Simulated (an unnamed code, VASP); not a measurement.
## Ga2GeSe2: VASP beside the unnamed code

```
Ga Ge Se
1.0
     3.69734    0.00000    0.00000
    -1.84867    3.20199    0.00000
     0.00000    0.00000    9.92857
Ga Ge Se
2 1 2
Direct
  0.33333 0.66667 0.19813
  0.66667 0.33333 0.80187
  0.00000 0.00000 0.00000
  0.33333 0.66667 0.67159
  0.66667 0.33333 0.32841
```

Change from the starting cell: species swapped into the EuAl2Ge2 type (P-3m1, No. 164).

Alike in both runs: functional PBE; k mesh 6 × 6 × 2; occupations gaussian, width 0.1 eV; no spin polarisation.

The unnamed code relaxed the structure, and its values are those at the end. VASP's run is a single point on that final structure, the one shown.

|  | VASP | unnamed code |
| --- | --- | --- |
| version | VASP 6.6.1 | unnamed code |
| potentials or method | VASP PAW PBE potentials, release 64 (Ga_d, Ge_d, Se) | scalar-relativistic, plane waves, PAW |
| plane-wave cutoff (eV) | 520 | 420 |
| valence electrons in the cell | 52 | 72 |

The unnamed code gave:

| Item | Value |
| --- | --- |
| gap on the k mesh at the Fermi level (eV) | none |
| pressure (GPa) | 0.0 |
| rms of the force components (eV/Å) | 0.009 |

Task: Which values does VASP return?

Result: gap on the k mesh at the Fermi level (eV): none; pressure (GPa): 0.1; rms of the force components (eV/Å): 0.019.

A gap of «none» marks a metal or a gap that the smearing closes. VASP's potentials hold 52 valence electrons a cell and the unnamed code's 72, so a difference there can come from the potentials and not from the codes.

Time and hardware:

|  | VASP | unnamed code |
| --- | --- | --- |
| wall time | not given | 231 s |
| run on | 1 core | 1 thread |
| processor | Intel Xeon 8259CL | Intel Xeon at 2.5 GHz (Skylake/Cascade Lake) |
| launch command | `mpirun -np 1 vasp_std > vasp.out` | `dft run input.yaml --threads 1 --pin off --max-ram 2560MiB --backend cpu --events-out ev --progress --plain --runs-dir out` |

Each run was timed once on a host shared with other jobs, which can slow it. The unnamed code's time covers its whole relaxation, of 18 steps. The unnamed code was a development build. These times show the scale of the cost.
